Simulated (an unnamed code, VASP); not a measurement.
## Two plane-wave programs on Si4C5

Contents of INCAR:

```
  PREC = Accurate
  ENCUT = 520
  EDIFF = 1E-6
  ISMEAR = 0
  SIGMA = 0.05
  LREAL = False
  LASPH = True
  NELM = 150
  ALGO = Normal
  ISIF = 2
  LWAVE = False
  LCHARG = True
  ISPIN = 2
  MAGMOM = 0 0 0 0 2 0 0 0 0
  LORBIT = 11
  LDIPOL = True
  IDIPOL = 3
  DIPOL = 0.5 0.5 0.351
  GGA = PE
  LELF = True
  LVHAR = True
  LVACPOTAV = True
  NBANDS = 32
```

The input KPOINTS:

```
regular mesh
0
Gamma
  9 9 1
```

Contents of POSCAR:

```
Si4C5
1.0
    3.0920147208      0.0000000000      0.0000000000
   -1.5460073604      2.6777632971      0.0000000000
    0.0000000000      0.0000000000     25.2337106667
C Si
5 4
Direct
    0.3333333333      0.6666666667      0.1585181051
    0.6666666667      0.3333333333      0.2590546646
    0.3333333333      0.6666666667      0.3607902149
    0.6666666667      0.3333333333      0.4623551549
    0.6666666667      0.3333333333      0.5811159072
    0.6666666667      0.3333333333      0.1834768895
    0.3333333333      0.6666666667      0.2840134490
    0.6666666667      0.3333333333      0.3842867907
    0.3333333333      0.6666666667      0.4848161584
```

Input for the unnamed code:

```yaml
crystal:
  lattice:
    - [3.0920147208, 0.0, 0.0]
    - [-1.5460073604, 2.6777632971, 0.0]
    - [0.0, 0.0, 25.2337106667]
  atoms:
    - { symbol: C, position: [0.3333333333, 0.6666666667, 0.1585181051] }
    - { symbol: Si, position: [0.6666666667, 0.3333333333, 0.1834768895] }
    - { symbol: C, position: [0.6666666667, 0.3333333333, 0.2590546646] }
    - { symbol: Si, position: [0.3333333333, 0.6666666667, 0.284013449] }
    - { symbol: C, position: [0.3333333333, 0.6666666667, 0.3607902149] }
    - { symbol: Si, position: [0.6666666667, 0.3333333333, 0.3842867907] }
    - { symbol: C, position: [0.6666666667, 0.3333333333, 0.4623551549] }
    - { symbol: Si, position: [0.3333333333, 0.6666666667, 0.4848161584] }
    - { symbol: C, position: [0.6666666667, 0.3333333333, 0.5811159072], spin: 2.0 }
basis:
  ecutwfc: 420
kpoints:
  mp_grid: { grid: [9, 9, 1] }
hamiltonian:
  xc: pbe
  pseudopotentials: { kind: paw, paw: { folder: soft_1 } }
scf:
  occupations: { method: gaussian, width: 0.05 }
output:
  forces: true
  eigenvalues: true
  populations: true
magnetization:
  spin_polarized: true
efield:
  axis: 3
  dipole_correction: true
  ramp_width: 0.04
```

Alike in both runs: task single point; functional PBE; k mesh 9 × 9 × 1; occupations gaussian, width 0.05 eV; collinear spin.

```csv
,VASP,unnamed code
version,VASP 6.6.1,unnamed code
potentials or method,"VASP PAW PBE potentials, release 64 (C, Si)","scalar-relativistic, plane waves, PAW"
plane-wave cutoff (eV),520,420
valence electrons in the cell,36,36
```

|  | VASP | unnamed code | unnamed code less VASP |
| --- | --- | --- | --- |
| gap on the k mesh at the Fermi level (eV) | none | none | - |
| rms of the force components (eV/Å) | 0.878 | 0.915 | +0.0376 |
| net moment per atom (μB) | 0.11 | 0.01 | -0.105 |
| size of the moment on the site where the two differ most (μB) | 0.00 | 0.40 | +0.401 |
| work function, face that differs most (eV) | 6.29 | 5.73 | -0.552 |

The net moments are unlike, so the other rows may belong to different states. Site moments also hang on the region over which each program counts them. A gap of «none» marks a metal or a gap that the smearing closes. The unnamed code's warnings: seeded moment not kept, stability check not made, vacuum below fermi.

How long it took:

|  | unnamed code | VASP |
| --- | --- | --- |
| wall time | 37 s | not given |
| run on | 1 thread | 1 core |
| processor | Intel Xeon Platinum 8488C (Sapphire Rapids) | Intel Xeon Platinum 8259CL (Skylake/Cascade Lake) |
| launch command | `dft run input.yaml --threads 1 --pin off --max-ram 3072MiB --backend cpu --events-out ev --progress --plain --runs-dir out` | `mpirun -np 1 vasp_std > vasp.out` |

Each run was timed once on a shared host, so it is rough. A time includes anything else that the run computed. The unnamed code was a development build.
